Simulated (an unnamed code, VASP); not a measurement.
# One calculation of Zr2Ge2W, two programs

```xyz
5
Lattice="3.5002 0.0000 0.0000 -1.7501 3.0313 0.0000 0.0000 0.0000 9.3487" Properties=species:S:1:pos:R:3 pbc="T T T"
Zr    1.7501    1.0104    7.3483
Zr    0.0000    2.0209    2.0004
Ge    0.0000    2.0209    5.3785
Ge    1.7501    1.0104    3.9702
W     0.0000    0.0000    0.0000
```

Change from the starting cell: species swapped into the Ta2CS2 type (P-3m1, No. 164).

Alike in both runs: functional PBE; k mesh 12 × 12 × 4; occupations gaussian, width 0.1 eV; no spin polarisation.

The unnamed code relaxed the structure, and its values are those at the end. VASP's run is a single point on that final structure, the one shown.

```csv
,VASP,unnamed code
version,VASP 6.6.1,unnamed code
potentials or method,"VASP PAW PBE potentials, release 64 (Zr_sv, Ge_d, W_sv)","scalar-relativistic, plane waves, PAW"
plane-wave cutoff (eV),620,420
valence electrons in the cell,66,66
```

VASP gave:

* gap on the k mesh at the Fermi level (eV): none
* pressure (GPa): 0.1
* rms of the force components (eV/Å): 0.007

Which values does the unnamed code return?

gap on the k mesh at the Fermi level (eV): none; pressure (GPa): 0.0; rms of the force components (eV/Å): 0.004.

A gap of «none» marks a metal or a gap that the smearing closes.

Neither program's run includes spin-orbit coupling.

How long it took:

|  | unnamed code | VASP |
| --- | --- | --- |
| wall time | 152 s | not given |
| run on | 1 thread | 4 cores (one MPI rank each) |
| processor | Intel Xeon at 2.5 GHz (Skylake/Cascade Lake) | Intel Xeon Platinum 8259CL (Skylake/Cascade Lake) |
| launch command | `dft run input.yaml --threads 1 --pin off --max-ram 2560MiB --backend cpu --events-out ev --progress --plain --runs-dir out` | `mpirun -np 4 vasp_std > vasp.out` |

Each run was timed once on a shared host, so it is rough. The unnamed code's time covers its whole relaxation, of 4 steps. The unnamed code was a development build.
